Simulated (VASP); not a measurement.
**Ga2SnTe2: single point with PBE**

Ga2SnTe2:

```
CELL_PARAMETERS angstrom
4.10183 0.00000 0.00000
0.00000 4.10183 0.00000
0.00000 0.00000 8.17629
ATOMIC_POSITIONS crystal
Ga 0.00000 0.50000 0.50000
Ga 0.50000 0.00000 0.50000
Sn 0.00000 0.00000 0.00000
Te 0.50000 0.50000 0.21152
Te 0.50000 0.50000 0.78848
```

```json
{"Program": "VASP 6.6.1", "Task": "single point", "Functional": "PBE", "Potentials or basis": "VASP PAW PBE potentials, release 64 (Ga_d, Sn_d, Te)", "Cutoff": "520 eV", "k mesh": "10 × 10 × 6", "Occupations": "gaussian, width 0.1 eV", "Spin": "no spin polarisation"}
```

The pressure is 0.0 GPa. The band gap on the k mesh is zero (bands 26 and 27 overlap by 2.55 eV).

Levels at points of the mesh, in eV from the Fermi level:
| k point | band 24 | band 25 | band 26 | band 27 | band 28 | band 29 |
| --- | --- | --- | --- | --- | --- | --- |
| (0.00, 0.00, 0.00) | -0.80 | -0.70 | -0.70 | 0.56 | 0.56 | 0.59 |
| (0.50, 0.00, 0.00) | -1.27 | -0.31 | -0.19 | 1.68 | 1.69 | 2.06 |
| (0.50, 0.50, 0.00) | -3.25 | -3.25 | -2.28 | -0.37 | -0.14 | 1.15 |
| (0.00, 0.00, 0.50) | -1.65 | -1.12 | -0.51 | 1.76 | 1.76 | 2.23 |
| (0.50, 0.00, 0.50) | -0.88 | -0.85 | 0.67 | 1.11 | 1.78 | 2.77 |
| (0.50, 0.50, 0.50) | -2.85 | -2.50 | -1.18 | -1.18 | 0.29 | 0.29 |

Wall time 3.4 min on 1 thread of Intel(R) Xeon(R) 6975P-C (Granite Rapids) (shared host), peak memory 0.5 GiB.

Caveat: spin-orbit coupling is left out, which moves the levels of the heavy elements.
